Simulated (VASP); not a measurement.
# SnO2 (P4_2/mnm) in VASP: settings compared

Aim: see how the results for SnO2 move with the level of theory and the settings. Levels: PBE, r2SCAN. Tasks: single point.

Program: VASP 6.6.1. These are calculated values, not measurements. Logs are shortened: lines on timing, memory, paths and dates and some standing lists are left out, and cuts for length are marked.

### Step 1. The cell of the first run

It takes space group P4_2/mnm (No. 136, tetragonal). Conventional cell: a = 4.827 Å, b = 4.827 Å, c = 3.238 Å, α = 90.00°, β = 90.00°, γ = 90.00°. Within 2.8 Å of Sn (site symmetry mmm) lie 6 O at 2.09 to 2.10 Å. O (site symmetry m2m) has 3 Sn at 2.09 to 2.10 Å and 1 O at 2.64 Å within 2.8 Å.

### Step 2. Single point, PBE

Input file INCAR:

```
PREC = Accurate ; ENCUT = 600
EDIFF = 1E-6 ; ISMEAR = -1
SIGMA = 0.01 ; LREAL = F
LASPH = T ; NELM = 120
ALGO = Normal ; ISIF = 2
LWAVE = F ; LCHARG = F
GGA = PE ; NBANDS = 35
GGA_COMPAT = F
```

Input file KPOINTS:

```
regular mesh
0
Gamma
  4 4 6
```

Input file POSCAR:

```
SnO2
1.0
    4.8274600320      0.0000000000      0.0000000000
    0.0000000000      4.8274600320      0.0000000000
    0.0000000000      0.0000000000      3.2379533422
Sn O
2 4
Direct
    0.4999999998      0.4999999998      0.4999999997
    0.0000000000      0.0000000000      0.0000000000
    0.1931271451      0.8068728545      0.4999999997
    0.8068728545      0.1931271451      0.4999999997
    0.3068728547      0.3068728547      0.0000000000
    0.6931271449      0.6931271449      0.0000000000
```

Potentials or basis: VASP PAW PBE potentials, release 64 (Sn_d, O).

Run with:

```sh
$ cat potpaw_PBE.64/Sn_d/POTCAR potpaw_PBE.64/O/POTCAR > POTCAR
$ mpirun -np 1 vasp_std > vasp.out
```

OUTCAR:

```text
PREC = Accurate
   ENCUT = 600
   EDIFF = 1E-6
   ISMEAR = -1
   LREAL = F
   LASPH = T
   NELM = 120
   ISIF = 2
   GGA = PE

 ion  position               nearest neighbor table
   1  0.500  0.500  0.500-   5 2.09   6 2.09   5 2.09   6 2.09   3 2.10   4 2.10
   2  0.000  0.000  0.000-   3 2.09   4 2.09   3 2.09   4 2.09   5 2.10   6 2.10
   3  0.193  0.807  0.500-   2 2.09   2 2.09   1 2.10
   4  0.807  0.193  0.500-   2 2.09   2 2.09   1 2.10
   5  0.307  0.307  0.000-   1 2.09   1 2.09   2 2.10
   6  0.693  0.693  0.000-   1 2.09   1 2.09   2 2.10

  LATTYP: Found a simple tetragonal cell.
 ALAT       =     4.8274600320
 C/A-ratio  =     0.6707364371

  Lattice vectors:

 A1 = (   4.8274600320,   0.0000000000,   0.0000000000)
 A2 = (   0.0000000000,   4.8274600320,   0.0000000000)
 A3 = (   0.0000000000,   0.0000000000,   3.2379533422)

Analysis of symmetry for initial positions (statically):
=====================================================================
 Subroutine PRICEL returns:
 Original cell was already a primitive cell.

 Routine SETGRP: Setting up the symmetry group for a
 simple tetragonal supercell.

 Subroutine GETGRP returns: Found 16 space group operations
 (whereof  8 operations were pure point group operations)
 out of a pool of 16 trial point group operations.

The static configuration has the point symmetry D_2h.
 The point group associated with its full space group is D_4h.

Analysis of symmetry for dynamics (positions and initial velocities):
=====================================================================
 Subroutine PRICEL returns:
 Original cell was already a primitive cell.

 Routine SETGRP: Setting up the symmetry group for a
 simple tetragonal supercell.

 Subroutine GETGRP returns: Found 16 space group operations
 (whereof  8 operations were pure point group operations)
 out of a pool of 16 trial point group operations.

The dynamic configuration has the point symmetry D_2h.
 The point group associated with its full space group is D_4h.

 Subroutine INISYM returns: Found 16 space group operations
 (whereof  8 operations are pure point group operations),
 and found     1 'primitive' translations

----------------------------------------------------------------------------------------
[... 99 lines left out ...]
   NELM   =    120;   NELMIN=  2; NELMDL= -5     # of ELM steps
   EDIFF  = 0.1E-05   stopping-criterion for ELM
   LREAL  =      F    real-space projection
   EDIFFG = 0.1E-04   stopping-criterion for IOM
   NSW    =      0    number of steps for IOM
   IBRION =     -1    ionic relax: 0-MD 1-quasi-New 2-CG
   NFREE  =      0    steps in history (QN), initial steepest desc. (CG)
   ISIF   =      2    stress and relaxation
   ISYM   =      2    0-nonsym 1-usesym 2-fastsym
   POTIM  = 0.5000    time-step for ionic-motion
   TEBEG  =    0.0;   TEEND  =   0.0 temperature during run
   PSTRESS=    0.0 pullay stress
   NELECT =      52.0000    total number of electrons
   NUPDOWN=      -1.0000    fix difference up-down
   EMIN   =  10.00;   EMAX   =-10.00  energy-range for DOS
   EFERMI =   0.00;   METHOD = LEGACY
   ISMEAR =    -1;   SIGMA  =   0.01  broadening in eV -4-tet -1-fermi 0-gaus
   EFERMI_NEDOS =   21; number of points for ismear=-14 and -15
   IALGO  =     38    algorithm
   IMIX   =      4    mixing-type and parameters
     AMIX     =   0.40;   BMIX     =  1.00
     AMIX_MAG =   1.60;   BMIX_MAG =  1.00
  volume/ion in A,a.u.               =      12.58        84.87
  Fermi-wavevector in a.u.,A,eV,Ry     =   1.446017  2.732575 28.449294  2.090964
  Thomas-Fermi vector in A             =   2.564133
   LORBIT       =      0    0 simple, 1 ext, 2 COOP (PROOUT), +10 PAW based schemes
   GGA     = PE    functional components
   LHFCALC =     F    Hartree Fock is set to
   AEXX    =    0.0000 exact exchange contribution
   IVDW    =     0    specifies the selected vdW correction
   LEPSILON=     F    determine dielectric tensor
   LRPA    =     F    only Hartree local field effects (RPA)
 non-spin polarized calculation
  energy-cutoff  :      600.00
  volume of cell :       75.46
 maximum number of plane-waves:      2553
 NGX is ok and might be reduce to    40

 number of electron      52.0000001 magnetization

 Free energy of the ion-electron system (eV)
  ---------------------------------------------------
  ext. energy  EPLUGINS =         0.00000000
  ---------------------------------------------------
  free energy    TOTEN  =       -37.31829414 eV

  energy without entropy =      -37.31829414  energy(sigma->0) =      -37.31829414

 E-fermi :   5.7904     XC(G=0): -10.9754

 val. band max:        5.5296972076   @ k =   0.0000   0.0000   0.0000
 cond. band min:       6.2058790304   @ k =   0.0000   0.0000   0.0000
 fundamental gap:      0.6761818228
 Fermi energy:         5.7904301020

 k-point     1 :       0.0000    0.0000    0.0000
  band No.  band energies     occupation
      1     -15.5043      2.00000
      2     -14.8425      2.00000
      3     -14.6459      2.00000
      4     -14.6193      2.00000
      5     -14.6193      2.00000
      6     -14.5518      2.00000
[... 901 lines left out ...]
     34      16.1560      0.00000
     35      18.3741      0.00000

------------------------ aborting loop because EDIFF is reached ----------------------------------------

  FORCE on cell =-STRESS in cart. coord.  units (eV):
  Direction    XX          YY          ZZ          XY          YZ          ZX
  --------------------------------------------------------------------------------------
  -------------------------------------------------------------------------------------
  Total        0.1759231      0.1759231      0.3275550      0.0000000      0.0000000      0.0000000
  in kB        3.7353010      3.7353010      6.9548358      0.0000000      0.0000000      0.0000000
  external PRESSURE =       4.8084793 kB  Pullay stress =       0.0000000 kB

 VOLUME and BASIS-vectors are now :
 -----------------------------------------------------------------------------
  energy-cutoff  :      600.00
  volume of cell :       75.46
      direct lattice vectors                 reciprocal lattice vectors
     4.827460032  0.000000000  0.000000000     0.207148271  0.000000000  0.000000000
     0.000000000  4.827460032  0.000000000     0.000000000  0.207148271  0.000000000
     0.000000000  0.000000000  3.237953342     0.000000000  0.000000000  0.308837063

 POSITION                                       TOTAL-FORCE (eV/Angst)
 -----------------------------------------------------------------------------------
      2.41373      2.41373      1.61898         0.000000      0.000000      0.000000
      0.00000      0.00000      0.00000         0.000000      0.000000      0.000000
      0.93231      3.89515      1.61898         0.040015     -0.040015      0.000000
      3.89515      0.93231      1.61898        -0.040015      0.040015      0.000000
      1.48142      1.48142      0.00000        -0.040015     -0.040015      0.000000
      3.34604      3.34604      0.00000         0.040015      0.040015      0.000000
 -----------------------------------------------------------------------------------
    total drift:                                0.000005      0.000005      0.000002

  FREE ENERGIE OF THE ION-ELECTRON SYSTEM (eV)
  ---------------------------------------------------
  free  energy   TOTEN  =       -37.3182941404 eV

  energy  without entropy=      -37.3182941404  energy(sigma->0) =      -37.31829414
```

stdout:

```text
POSCAR found type information on POSCAR SnO
 POSCAR found :  2 types and       6 ions
 scaLAPACK will be used
 LDA part: xc-table for (Slater+PW92), standard interpolation
 POSCAR, INCAR and KPOINTS ok, starting setup
 FFT: planning ... GRIDC
 FFT: planning ... GRID_SOFT
 FFT: planning ... GRID
 WAVECAR not read
 entering main loop
```

Wall time 84 s (1 thread of Intel Xeon 8259CL, shared host); peak memory 0.23 GiB.

Results:

* Free energy: -37.3183 eV
* Pressure: 0.5 GPa
* Largest force: 0.057 eV/Å
* Band gap on the k mesh: 0.68 eV

Forces in eV/Å, atoms in the order of the input:
```
Sn   0.000  0.000  0.000
Sn   0.000  0.000  0.000
O    0.040 -0.040  0.000
O   -0.040  0.040  0.000
O   -0.040 -0.040  0.000
O    0.040  0.040  0.000
```

Caveat: semilocal functionals underestimate gaps, and a narrow one can read as zero; spin-orbit coupling is left out, which moves the levels of the heavy elements.

### Step 3. Single point, r2SCAN

POSCAR is that of step 2.

Input file INCAR.step1:

```
SYSTEM = SnO2
PREC = Accurate
ENCUT = 660
ISMEAR = -1
SIGMA = 0.01
LREAL = .FALSE.
LASPH = .TRUE.
NELM = 120
NBANDS = 35
GGA = PE
ALGO = Normal
EDIFF = 1E-5
LWAVE = .TRUE.
LCHARG = .FALSE.
GGA_COMPAT = .FALSE.
```

Input file INCAR.step2:

```
SYSTEM = SnO2
PREC = Accurate
ENCUT = 660
EDIFF = 1E-6
ISMEAR = -1
SIGMA = 0.01
LREAL = .FALSE.
LASPH = .TRUE.
NELM = 120
ALGO = Normal
ISIF = 2
LWAVE = .FALSE.
LCHARG = .TRUE.
METAGGA = R2SCAN
LMIXTAU = .TRUE.
LELF = .TRUE.
LVHAR = .TRUE.
NBANDS = 35
ISTART = 1
GGA_COMPAT = .FALSE.
```

Input file KPOINTS:

```
regular mesh
0
G
  6 6 9
  0 0 0
```

Potentials or basis: VASP PAW PBE potentials, release 64 (Sn_d, O).

Run with:

```sh
$ cat potpaw_PBE.64/Sn_d/POTCAR potpaw_PBE.64/O/POTCAR > POTCAR
$ cp INCAR.step1 INCAR
$ mpirun -np 1 vasp_std > vasp.out
$ cp INCAR.step2 INCAR
$ mpirun -np 1 vasp_std > vasp.out
```

OUTCAR:

```text
SYSTEM = SnO2
   PREC = Accurate
   ENCUT = 660
   EDIFF = 1E-6
   ISMEAR = -1
   LREAL = .FALSE.
   LASPH = .TRUE.
   NELM = 120
   ISIF = 2
   METAGGA = R2SCAN
   ISTART = 1

 ion  position               nearest neighbor table
   1  0.500  0.500  0.500-   5 2.09   6 2.09   5 2.09   6 2.09   3 2.10   4 2.10
   2  0.000  0.000  0.000-   3 2.09   4 2.09   3 2.09   4 2.09   5 2.10   6 2.10
   3  0.193  0.807  0.500-   2 2.09   2 2.09   1 2.10
   4  0.807  0.193  0.500-   2 2.09   2 2.09   1 2.10
   5  0.307  0.307  0.000-   1 2.09   1 2.09   2 2.10
   6  0.693  0.693  0.000-   1 2.09   1 2.09   2 2.10
[... 1120 lines left out ...]
  -------------------------------------------------------------------------------------
  Total       -3.0550724     -3.0550724     -3.5389761     -0.0000000      0.0000000      0.0000000
  in kB      -64.8670481    -64.8670481    -75.1415681     -0.0000000      0.0000000      0.0000000
  external PRESSURE =     -68.2918881 kB  Pullay stress =       0.0000000 kB

 VOLUME and BASIS-vectors are now :
 -----------------------------------------------------------------------------
  energy-cutoff  :      660.00
  volume of cell :       75.46
      direct lattice vectors                 reciprocal lattice vectors
     4.827460032  0.000000000  0.000000000     0.207148271  0.000000000  0.000000000
     0.000000000  4.827460032  0.000000000     0.000000000  0.207148271  0.000000000
     0.000000000  0.000000000  3.237953342     0.000000000  0.000000000  0.308837063

 POSITION                                       TOTAL-FORCE (eV/Angst)
 -----------------------------------------------------------------------------------
      2.41373      2.41373      1.61898        -0.000000     -0.000000      0.000000
      0.00000      0.00000      0.00000        -0.000000     -0.000000      0.000000
      0.93231      3.89515      1.61898         0.020915     -0.020915      0.000000
      3.89515      0.93231      1.61898        -0.020915      0.020915      0.000000
      1.48142      1.48142      0.00000        -0.020915     -0.020915      0.000000
      3.34604      3.34604      0.00000         0.020915      0.020915      0.000000
 -----------------------------------------------------------------------------------
    total drift:                                0.000005      0.000005      0.000002

  FREE ENERGIE OF THE ION-ELECTRON SYSTEM (eV)
  ---------------------------------------------------
  free  energy   TOTEN  =       -84.6046881951 eV

  energy  without entropy=      -84.6046881951  energy(sigma->0) =      -84.60468820
```

OUTCAR.step1:

```text
SYSTEM = SnO2
   PREC = Accurate
   ENCUT = 660
   ISMEAR = -1
   LREAL = .FALSE.
   LASPH = .TRUE.
   NELM = 120
[... 1149 lines left out ...]
      3.89515      0.93231      1.61898        -0.040219      0.040219      0.000000
      1.48142      1.48142      0.00000        -0.040219     -0.040219      0.000000
      3.34604      3.34604      0.00000         0.040219      0.040219      0.000000
 -----------------------------------------------------------------------------------
    total drift:                                0.000005      0.000005      0.000002

  FREE ENERGIE OF THE ION-ELECTRON SYSTEM (eV)
  ---------------------------------------------------
  free  energy   TOTEN  =       -37.3281108467 eV

  energy  without entropy=      -37.3281108467  energy(sigma->0) =      -37.32811085
```

OSZICAR.step1:

```text
N       E                     dE             d eps       ncg     rms          rms(c)
DAV:   1     0.701945441762E+03    0.70195E+03   -0.29373E+04  3867   0.265E+03
DAV:   2     0.734917846573E+02   -0.62845E+03   -0.59166E+03  3780   0.686E+02
DAV:   3    -0.369637897914E+02   -0.11046E+03   -0.10793E+03  3697   0.227E+02
DAV:   4    -0.432961431420E+02   -0.63324E+01   -0.62826E+01  4433   0.577E+01
DAV:   5    -0.434566883753E+02   -0.16055E+00   -0.16027E+00  4183   0.973E+00    0.156E+01
DAV:   6    -0.372623611032E+02    0.61943E+01   -0.17500E+01  5571   0.643E+01    0.605E+00
DAV:   7    -0.373602022987E+02   -0.97841E-01   -0.19981E+00  3969   0.791E+00    0.318E+00
DAV:   8    -0.373351575590E+02    0.25045E-01   -0.18791E-01  5307   0.391E+00    0.738E-01
DAV:   9    -0.373272147424E+02    0.79428E-02   -0.34589E-02  5647   0.280E+00    0.130E-01
DAV:  10    -0.373280238936E+02   -0.80915E-03   -0.41818E-03  4549   0.561E-01    0.469E-02
DAV:  11    -0.373281098676E+02   -0.85974E-04   -0.19196E-04  5338   0.116E-01    0.204E-02
DAV:  12    -0.373281108467E+02   -0.97909E-06   -0.92614E-06  2824   0.257E-02
   1 F= -.37328111E+02 E0= -.37328111E+02  d E =-.119356E-13
```

Wall time 8 min (1 thread of Intel Xeon 8259CL, shared host); peak memory 0.31 GiB.

What came out:

```
Free energy            : -84.6047 eV
Pressure               : -6.8 GPa
Largest force          : 0.030 eV/Å
Band gap on the k mesh : 1.36 eV
```

Forces in eV/Å, atoms in the order of the input:
```
Sn   0.000  0.000  0.000
Sn   0.000  0.000  0.000
O    0.021 -0.021  0.000
O   -0.021  0.021  0.000
O   -0.021 -0.021  0.000
O    0.021  0.021  0.000
```

Levels at points of the mesh, in eV from the valence-band top:
| k point | band 24 | band 25 | band 26 | band 27 | band 28 | band 29 |
| --- | --- | --- | --- | --- | --- | --- |
| (0.00, 0.00, 0.00) | -0.74 | -0.74 | 0.00 | 1.36 | 6.42 | 6.85 |
| (0.50, 0.00, 0.00) | -1.17 | -0.60 | -0.60 | 4.57 | 4.57 | 7.57 |
| (0.50, 0.50, 0.00) | -1.29 | -0.88 | -0.88 | 4.98 | 4.98 | 7.91 |

Caveat: the cell stands under tension; the PAW data sets were made with another functional, which shifts forces and pressure a little; spin-orbit coupling is left out, which moves the levels of the heavy elements.
